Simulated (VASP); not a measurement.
# Si12N16F (a cell with a defect) in VASP: a series of runs

Si12N16F (a cell with a defect) is run at these levels: PBE, r2SCANh; tasks: single point.

All numbers are computed with VASP 6.6.1; they aren't measurements. Logs are shortened: lines on timing, memory, paths and dates and some standing lists are left out, and cuts for length are marked.

### Step 1. The cell of the first run

The cell holds a defect, 29 atoms: a = 7.664 Å, b = 7.664 Å, c = 5.853 Å, α = 90.00°, β = 90.00°, γ = 120.00°.

### Step 2. Single point, PBE

Input file INCAR:

```
PREC     = Accurate       # precision mode
ENCUT    = 520            # plane-wave cutoff, eV
EDIFF    = 1E-6           # SCF threshold, eV
ISMEAR   = -1             # smearing method
SIGMA    = 0.01           # smearing width, eV
LREAL    = F              # projectors in reciprocal space
LASPH    = T              # aspherical terms in the spheres
NELM     = 120            # most SCF steps
ALGO     = Normal         # electronic algorithm
ISIF     = 2              # what is computed and relaxed
LWAVE    = F              # write WAVECAR
LCHARG   = F              # write CHGCAR
GGA      = PE             # functional
NELECT   = 136.0        
NBANDS   = 88             # bands
GGA_COMPAT= F
```

Input file KPOINTS:

```
regular mesh
0
Gamma
  1 1 1
```

Input file POSCAR:

```
Si12N16F
1.0
    7.6639217100      0.0000000000      0.0000000000
   -3.8319608600      6.6371509000      0.0000000000
    0.0000000000      0.0000000000      5.8525451500
Si N F
12 16 1
Direct
    0.2293839774      0.8237910016      0.3708326857
    0.4047329309      0.2271218754      0.1206117346
    0.8262357070      0.5943886205      0.1214334855
    0.1765963540      0.4044577715      0.3708216758
    0.5955799095      0.7689909920      0.3708728292
    0.7722137773      0.1812140523      0.1198713929
    0.2378370750      0.8195938340      0.8708504011
    0.4047172874      0.2271158788      0.6210383605
    0.8262979000      0.5944641456      0.6202568503
    0.1866471319      0.4142507981      0.8708363817
    0.6394304355      0.7991621177      0.8709273677
    0.7721905418      0.1812210022      0.6217157599
    0.3338460971      0.6673483957      0.3708893576
    0.6663880766      0.3352781400      0.1296230394
    0.9680128879      0.6705512832      0.3708234354
    0.2942046591      0.9636018735      0.1211771959
    0.6652677434      0.6946937241      0.1267373983
    0.3245071512      0.2890229424      0.3708210741
    0.0375079897      0.3334804898      0.1191399064
    0.7128724124      0.0363828195      0.3707929114
    0.3522461386      0.6731529006      0.8708421437
    0.6663950387      0.3353381510      0.6120034743
    0.9701302471      0.6478668129      0.8708517025
    0.2941567013      0.9636076092      0.6204975092
    0.6655972981      0.6950719705      0.6150517585
    0.3360875424      0.2979007364      0.8708182285
    0.0374862514      0.3333975053      0.6225145908
    0.6700500747      0.0465153267      0.8707772859
   -0.0834471660     -0.0499171116     -0.1286265421
```

Potentials or basis: VASP PAW PBE potentials, release 64 (Si, N, F).

Started as:

```
> cat potpaw_PBE.64/Si/POTCAR potpaw_PBE.64/N/POTCAR potpaw_PBE.64/F/POTCAR > POTCAR
> mpirun -np 1 vasp_gam > vasp.out
```

OUTCAR:

```text
PREC = Accurate
   ENCUT = 520
   EDIFF = 1E-6
   ISMEAR = -1
   LREAL = F
   LASPH = T
   NELM = 120
   ISIF = 2
   GGA = PE
   NELECT = 136.0

 ion  position               nearest neighbor table
   1  0.229  0.824  0.371-  16 1.73  24 1.73  13 1.74  15 1.74   7 2.93   7 2.93   4 3.03   5 3.04
                             9 3.06   3 3.06   8 3.06   2 3.06
   2  0.405  0.227  0.121-  26 1.73  18 1.74  14 1.75  16 1.76   8 2.92   8 2.93   6 3.01   3 3.04
                             1 3.06  10 3.06   4 3.07   7 3.09
   3  0.826  0.594  0.121-  14 1.74  15 1.74  17 1.75  23 1.76   9 2.92   9 2.93   6 2.98  11 2.98
                             2 3.04   1 3.06   5 3.07   7 3.10
   4  0.177  0.404  0.371-  19 1.74  27 1.74  18 1.75  13 1.76  10 2.93  10 2.93   5 3.02   1 3.03
                            12 3.06   6 3.06   8 3.07   2 3.07
   5  0.596  0.769  0.371-  17 1.72  25 1.72  13 1.75  20 1.78  11 2.94  11 2.94   4 3.02   1 3.04
                             9 3.07   3 3.07  12 3.11   6 3.11
   6  0.772  0.181  0.120-  28 1.73  14 1.74  20 1.76  19 1.77  12 2.92  12 2.94  11 2.96   3 2.98
                             2 3.01   4 3.06   5 3.11  10 3.12
   7  0.238  0.820  0.871-  21 1.74  16 1.75  24 1.75  23 1.80   1 2.93   1 2.93  10 2.93   2 3.09
                             8 3.09   9 3.10   3 3.10
   8  0.405  0.227  0.621-  26 1.73  18 1.74  22 1.75  24 1.76   2 2.92   2 2.93  12 3.01   9 3.04
                             1 3.06  10 3.06   4 3.07   7 3.09
   9  0.826  0.594  0.620-  22 1.74  15 1.74  25 1.75  23 1.76   3 2.92   3 2.93  12 2.98  11 2.99
                             8 3.04   1 3.06   5 3.07   7 3.10
  10  0.187  0.414  0.871-  21 1.74  19 1.76  27 1.76  26 1.77   4 2.93   4 2.93   7 2.93   2 3.06
                             8 3.06   6 3.12  12 3.12
  11  0.639  0.799  0.871-  25 1.75  17 1.76  28 1.79  29 1.84  21 1.91   5 2.94   5 2.94   6 2.96
                            12 2.96   3 2.98   9 2.99
  12  0.772  0.181  0.622-  28 1.73  22 1.74  20 1.76  27 1.77   6 2.92   6 2.94  11 2.96   9 2.98
                             8 3.01   4 3.06   5 3.11  10 3.12
  13  0.334  0.667  0.371-   1 1.74   5 1.75   4 1.76
  14  0.666  0.335  0.130-   6 1.74   3 1.74   2 1.75
  15  0.968  0.671  0.371-   9 1.74   3 1.74   1 1.74
  16  0.294  0.964  0.121-   1 1.73   7 1.75   2 1.76
  17  0.665  0.695  0.127-   5 1.72   3 1.75  11 1.76
  18  0.325  0.289  0.371-   2 1.74   8 1.74   4 1.75
[... 8 lines left out ...]
  27  0.037  0.333  0.623-   4 1.74  10 1.76  12 1.77
  28  0.670  0.047  0.871-  12 1.73   6 1.73  11 1.79
  29  0.917  0.950  0.871-  11 1.84

  LATTYP: Found a hexagonal cell.
 ALAT       =     7.6639217100
 C/A-ratio  =     0.7636488695

  Lattice vectors:

 A1 = (   7.6639217100,   0.0000000000,   0.0000000000)
 A2 = (  -3.8319608600,   6.6371509000,   0.0000000000)
 A3 = (   0.0000000000,   0.0000000000,   5.8525451500)

Analysis of symmetry for initial positions (statically):
=====================================================================
 Subroutine PRICEL returns:
 Original cell was already a primitive cell.

 Routine SETGRP: Setting up the symmetry group for a
 hexagonal supercell.

 Subroutine GETGRP returns: Found  1 space group operations
 (whereof  1 operations were pure point group operations)
 out of a pool of 24 trial point group operations.

The static configuration has the point symmetry C_1 .

Analysis of symmetry for dynamics (positions and initial velocities):
=====================================================================
 Subroutine PRICEL returns:
 Original cell was already a primitive cell.

 Routine SETGRP: Setting up the symmetry group for a
 hexagonal supercell.

 Subroutine GETGRP returns: Found  1 space group operations
 (whereof  1 operations were pure point group operations)
 out of a pool of 24 trial point group operations.

The dynamic configuration has the point symmetry C_1 .

 Subroutine INISYM returns: Found  1 space group operations
 (whereof  1 operations are pure point group operations),
[... 42 lines left out ...]
   TEBEG  =    0.0;   TEEND  =   0.0 temperature during run
   PSTRESS=    0.0 pullay stress
   NELECT =     136.0000    total number of electrons
   NUPDOWN=      -1.0000    fix difference up-down
   EMIN   =  10.00;   EMAX   =-10.00  energy-range for DOS
   EFERMI =   0.00;   METHOD = LEGACY
   ISMEAR =    -1;   SIGMA  =   0.01  broadening in eV -4-tet -1-fermi 0-gaus
   EFERMI_NEDOS =   21; number of points for ismear=-14 and -15
   IALGO  =     38    algorithm
   IMIX   =      4    mixing-type and parameters
     AMIX     =   0.40;   BMIX     =  1.00
     AMIX_MAG =   1.60;   BMIX_MAG =  1.00
  volume/ion in A,a.u.               =      10.27        69.27
  Fermi-wavevector in a.u.,A,eV,Ry     =   1.260846  2.382653 21.629617  1.589732
  Thomas-Fermi vector in A             =   2.394335
   LORBIT       =      0    0 simple, 1 ext, 2 COOP (PROOUT), +10 PAW based schemes
   GGA     = PE    functional components
   LHFCALC =     F    Hartree Fock is set to
   AEXX    =    0.0000 exact exchange contribution
   IVDW    =     0    specifies the selected vdW correction
   LEPSILON=     F    determine dielectric tensor
   LRPA    =     F    only Hartree local field effects (RPA)
 non-spin polarized calculation
  energy-cutoff  :      520.00
  volume of cell :      297.70
 maximum number of plane-waves:      3992
 NGX is ok and might be reduce to    60
   NGX = 29   NGY = 29   NGZ = 21

 number of electron     136.0000013 magnetization

 Free energy of the ion-electron system (eV)
  ---------------------------------------------------
  ext. energy  EPLUGINS =         0.00000000
  ---------------------------------------------------
  free energy    TOTEN  =      -220.06487216 eV

  energy without entropy =     -220.06487216  energy(sigma->0) =     -220.06487216

 E-fermi :   7.1341     XC(G=0): -10.9368

 val. band max:        6.8531290158   @ k =   0.0000   0.0000   0.0000
 cond. band min:      10.8819179964   @ k =   0.0000   0.0000   0.0000
 fundamental gap:      4.0287889806
 Fermi energy:         7.1341224194

 k-point     1 :       0.0000    0.0000    0.0000
  band No.  band energies     occupation
      1     -15.2914      2.00000
      2     -11.2957      2.00000
      3      -9.9362      2.00000
      4      -9.8866      2.00000
      5      -9.2950      2.00000
      6      -9.2180      2.00000
[... 72 lines left out ...]
     79      12.8122      0.00000
     80      13.7334      0.00000
 [bands above 80 left out]

------------------------ aborting loop because EDIFF is reached ----------------------------------------

  FORCE on cell =-STRESS in cart. coord.  units (eV):
  Direction    XX          YY          ZZ          XY          YZ          ZX
  --------------------------------------------------------------------------------------
  -------------------------------------------------------------------------------------
  Total        0.9103589      4.7596797     32.0409818     -6.5723789     -0.0053452     -0.0069813
  in kB        4.8994316     25.6159688    172.4403410    -35.3716771     -0.0287672     -0.0375727
  external PRESSURE =      67.6519138 kB  Pullay stress =       0.0000000 kB

 VOLUME and BASIS-vectors are now :
 -----------------------------------------------------------------------------
  energy-cutoff  :      520.00
  volume of cell :      297.70
      direct lattice vectors                 reciprocal lattice vectors
     7.663921710  0.000000000  0.000000000     0.130481500  0.075333529  0.000000000
    -3.831960860  6.637150900  0.000000000     0.000000000  0.150667058  0.000000000
     0.000000000  0.000000000  5.852545150     0.000000000  0.000000000  0.170865833

 POSITION                                       TOTAL-FORCE (eV/Angst)
 -----------------------------------------------------------------------------------
     -1.39875      5.46763      2.17032        -0.007667      0.003464      0.001219
      2.23152      1.50744      0.70589        -0.006100     -0.006013     -0.000615
      4.05453      3.94505      0.71069         0.005357      0.000673      0.006662
     -0.19645      2.68445      2.17025         0.000469     -0.007514      0.001950
      1.61773      5.10391      2.17055        -0.002560      0.003445     -0.000800
      5.22378      1.20275      0.70155         0.004427      0.001973      0.008361
[... 21 lines left out ...]
      4.95697      0.30873      5.09626         0.024808     -0.002718      0.002636
      3.38371      6.30584      5.09975         0.059745      0.041130      0.000155
 -----------------------------------------------------------------------------------
    total drift:                               -0.000434      0.000510     -0.000965

  FREE ENERGIE OF THE ION-ELECTRON SYSTEM (eV)
  ---------------------------------------------------
  free  energy   TOTEN  =      -220.0648721550 eV

  energy  without entropy=     -220.0648721550  energy(sigma->0) =     -220.06487216
```

Run time: 2.7 min. Hardware: 1 thread of Intel Xeon 8481C, shared host; peak memory 0.4 GiB.

Results:

| Item | Value |
| --- | --- |
| Free energy | -220.0649 eV |
| Largest force | 0.097 eV/Å |

Forces in eV/Å, atoms in the order of the input:
```
Si  -0.008  0.003  0.001
Si  -0.006 -0.006 -0.001
Si   0.005  0.001  0.007
Si   0.000 -0.008  0.002
Si  -0.003  0.003 -0.001
Si   0.004  0.002  0.008
Si  -0.014  0.013 -0.002
Si  -0.005 -0.006  0.000
Si   0.004 -0.003 -0.007
Si   0.001 -0.021 -0.002
Si  -0.075 -0.061  0.000
Si   0.004  0.003 -0.009
N    0.003  0.004  0.000
N   -0.001 -0.002  0.000
N    0.003  0.002  0.000
N    0.002  0.003  0.004
N    0.003  0.014 -0.009
N    0.002  0.001  0.001
N   -0.004 -0.001  0.001
N   -0.003 -0.002 -0.001
N    0.004  0.002  0.000
N   -0.001 -0.003  0.000
N   -0.006  0.009 -0.001
N    0.002  0.000 -0.004
N    0.004  0.012  0.009
N    0.000  0.000  0.001
N   -0.002  0.000 -0.001
N    0.025 -0.003  0.003
F    0.060  0.041  0.000
```

Caveat: the k points lie up to 1.07 Å⁻¹ apart, too coarse for converged energies, forces and pressures; the cell carries a net charge on a neutralising background, which shifts energy and pressure; the cell is charged against a uniform background, so pressure and absolute levels hang on convention.

(Continued in part 2 of 2.)
